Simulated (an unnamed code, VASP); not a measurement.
**Two plane-wave programs on Zn36H4CO37**

```
Zn O C H
1.0
     9.75000    0.00000    0.00000
     0.00000   10.41400    0.00000
     0.00000    0.00000   22.06736
Zn O C H
36 37 1 4
Direct
  0.16667 0.00000 0.11329
  0.00000 0.25000 0.15580
  0.99984 0.00188 0.24292
  0.16651 0.25295 0.28210
  0.16801 0.00131 0.37432
  0.00050 0.27264 0.39820
  0.16667 0.50000 0.11329
  0.00000 0.75000 0.15580
  0.99991 0.50298 0.24283
  0.16850 0.75381 0.28307
  0.16674 0.50385 0.37339
  0.00079 0.77152 0.39698
  0.50000 0.00000 0.11329
  0.33333 0.25000 0.15580
  0.33357 0.00208 0.24288
  0.50034 0.25330 0.28220
  0.49878 0.00111 0.37456
  0.33350 0.27067 0.39759
  0.50000 0.50000 0.11329
  0.33333 0.75000 0.15580
  0.33374 0.50233 0.24282
  0.49864 0.75357 0.28323
  0.50016 0.50400 0.37468
  0.33422 0.76565 0.40722
  0.83333 0.00000 0.11329
  0.66667 0.25000 0.15580
  0.66688 0.00191 0.24301
  0.83347 0.25377 0.28232
  0.83380 0.00279 0.37499
  0.66658 0.27147 0.39814
  0.83333 0.50000 0.11329
  0.66667 0.75000 0.15580
  0.66660 0.50267 0.24304
  0.83313 0.75335 0.28206
  0.83353 0.50309 0.37501
  0.66569 0.77172 0.39819
  0.16667 0.18850 0.11329
  0.00000 0.43850 0.15580
  0.99975 0.19159 0.24273
  0.16670 0.44300 0.28471
  0.16623 0.19247 0.37002
  0.00113 0.44817 0.41425
  0.16667 0.68850 0.11329
  0.00000 0.93850 0.15580
  0.00078 0.69236 0.24301
  0.16668 0.94382 0.28476
  0.16819 0.69347 0.37006
  0.00073 0.94667 0.41404
  0.50000 0.18850 0.11329
  0.33333 0.43850 0.15580
  0.33350 0.19180 0.24277
  0.50003 0.44323 0.28522
  0.50040 0.19219 0.37001
  0.33285 0.44634 0.41382
  0.50000 0.68850 0.11329
  0.33333 0.93850 0.15580
  0.33352 0.69152 0.24251
  0.50013 0.94364 0.28486
  0.49927 0.69343 0.37012
  0.33314 0.94781 0.41403
  0.83333 0.18850 0.11329
  0.66667 0.43850 0.15580
  0.66706 0.19167 0.24279
  0.83353 0.44373 0.28524
  0.83393 0.19309 0.37035
  0.66658 0.44693 0.41398
  0.83333 0.68850 0.11329
  0.66667 0.93850 0.15580
  0.66596 0.69210 0.24290
  0.83346 0.94341 0.28527
  0.83299 0.69299 0.37016
  0.66671 0.94747 0.41383
  0.33114 0.72739 0.50142
  0.24656 0.62714 0.52752
  0.30607 0.81085 0.51793
  0.26819 0.61864 0.57618
  0.27479 0.53877 0.50355
  0.13690 0.64664 0.52030
```

Alike in both runs: task single point; functional PBE; dispersion D3(BJ); k mesh 1 × 1 × 1; occupations gaussian, width 0.03 eV; no spin polarisation.

|  | VASP | unnamed code |
| --- | --- | --- |
| version | VASP 6.6.1 | unnamed code |
| potentials or method | VASP PAW PBE potentials, release 64 (Zn, O, C, H) | scalar-relativistic, plane waves, PAW |
| plane-wave cutoff (eV) | 520 | 550 |
| valence electrons in the cell | 662 | 662 |

|  | VASP | unnamed code | unnamed code less VASP |
| --- | --- | --- | --- |
| rms of the force components (eV/Å) | 0.330 | 0.338 | +0.0082 |

The k mesh is coarse, so the values compare programs but aren't converged.

Run times:

- unnamed code: 3.5 s of wall time on 1 NVIDIA H100 GPU, with 4 threads of an AMD EPYC 7R13 (Zen 3).

Each run was timed once on a shared host, so it is rough. A run may also have computed things that aren't shown. The unnamed code was a development build.
